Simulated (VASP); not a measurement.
## NaH: single point with LDA

NaH:

```
CELL_PARAMETERS angstrom
3.03653 -0.46716 -0.46716
-0.46716 3.03653 -0.46716
-0.46716 -0.46716 3.03653
ATOMIC_POSITIONS crystal
Na 0.00000 0.00000 0.00000
H 0.50000 0.50000 0.50000
```

This cell differs from its parent crystal: ratio of the length along [111] to the lengths across it x 0.6, volume and fractional coordinates fixed.

```yaml
Program: VASP 6.6.1
Task: single point
Functional: LDA
Potentials_or_basis: VASP PAW LDA potentials, release 64 (Na_pv, H)
Cutoff: 520 eV
k_mesh: 12 × 12 × 12
Occupations: gaussian, width 0.05 eV
Spin: no spin polarisation
Dipole_correction: no
Further_INCAR_settings: ALGO = Normal; EDIFF = 1e-06; NBANDS = 11
```

```yaml
Pressure: 7.1 GPa
Band_gap_on_the_k_mesh: 2.15 eV (least direct gap 4.20 eV)
```

Stress tensor (GPa, compression positive):
```
7.15 7.81 7.81
7.81 7.15 7.81
7.81 7.81 7.15
```

Levels at points of the mesh, in eV from the valence-band top:
```
           k point  band 2  band 3  band 4  band 5  band 6  band 7
(0.00, 0.00, 0.00)  -23.37  -23.30   -5.24    8.03   13.70   13.70
(0.50, 0.00, 0.00)  -23.37  -23.35   -2.29    2.15    9.56   11.27
(0.50, 0.50, 0.00)  -23.42  -23.32   -1.63    2.57    8.28    9.51
(0.50, 0.50, 0.50)  -23.49  -23.38    0.00    5.99    5.99    7.75
```

It took 26 s on 1 thread of Intel(R) Xeon(R) Platinum 8259CL CPU @ 2.50GHz (Skylake/Cascade Lake), with other jobs on the host, peak memory 0.15 GiB.

Caveat: the cell stands under pressure. A k mesh can miss the band edges.
